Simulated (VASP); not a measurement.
In3B2H3:

```
In B H
1.0
     4.70785    0.00000    0.00000
    -2.35393    4.07712    0.00000
     0.00000    0.00000    6.94008
In B H
3 2 3
Direct
  0.00000 0.00000 0.34925
  0.00000 0.00000 0.65075
  0.00000 0.00000 0.00000
  0.33333 0.66667 0.50000
  0.66667 0.33333 0.50000
  0.50000 0.00000 0.50000
  0.00000 0.50000 0.50000
  0.50000 0.50000 0.50000
```

The cell was generated, and may not be a known phase.

- Program: VASP 6.6.1
- Task: relaxation of cell and atoms
- Functional: PBE
- Potentials or basis: VASP PAW PBE potentials, release 64 (In_d, B, H)
- Cutoff: 500 eV
- k mesh: 3 × 3 × 2
- Occupations: gaussian, width 0.15 eV
- Spin: no spin polarisation

At the start: pressure 23.4 GPa; volume 16.65 Å³/atom.

Q: Where does the relaxation end?

A: Over 19 steps the energy falls by 674.8 meV/atom and the volume is 21.94 Å³/atom (+31.8 %); space group P6/mmm (No. 191, to 0.1 Å) before and after.

Step by step:
```csv
step,energy change (eV),largest force (eV/Å),pressure (GPa),volume (Å³)
1,0.0000,11.6387,23.45,133.21
2,-3.2061,4.8989,2.92,182.91
3,-3.2384,4.8784,2.97,181.89
4,-4.7102,0.5582,-2.36,203.80
5,-4.7241,0.8285,-2.01,200.23
6,-4.7257,0.7805,-2.07,200.78
7,-4.8817,0.7635,-1.39,191.21
8,-5.0348,0.6363,0.54,172.69
9,-5.0356,0.6161,0.82,170.68
10,-5.1051,0.4361,0.64,170.87
11,-5.2470,0.1633,0.35,171.36
12,-4.9443,2.4069,2.31,172.08
13,-5.2741,0.1389,0.34,171.48
14,-5.3056,0.5090,0.77,171.81
15,-5.3143,0.0589,0.44,171.66
16,-5.3186,0.1800,0.52,171.71
17,-5.3790,0.3984,0.11,175.06
18,-5.3790,0.3908,0.12,174.99
19,-5.3986,0.0458,-0.20,175.54
```

Final structure:
```
In B H
1.0
     4.75462    0.00000    0.00000
    -2.37731    4.11762    0.00000
     0.00000    0.00000    8.96632
In B H
3 2 3
Direct
  0.00000 0.00000 0.33145
  0.00000 0.00000 0.66855
  0.00000 0.00000 0.00000
  0.33333 0.66667 0.50000
  0.66667 0.33333 0.50000
  0.50000 0.00000 0.50000
  0.00000 0.50000 0.50000
  0.50000 0.50000 0.50000
```

Caveat: the k points lie up to 0.51 Å⁻¹ apart in the final cell; the volume moved by over 15 % at a fixed basis, so the end points are rough; the relaxation stopped at a loose force limit of 0.08 eV/Å, so its end isn't a converged minimum.

The PBE cell relaxation behind this (8 atoms in its input) took 6.3 min of wall time on one MPI rank of Intel Xeon 8481C. Command: `mpirun -np 1 vasp_std > vasp.out`. The host was shared with other jobs, which can slow a run.
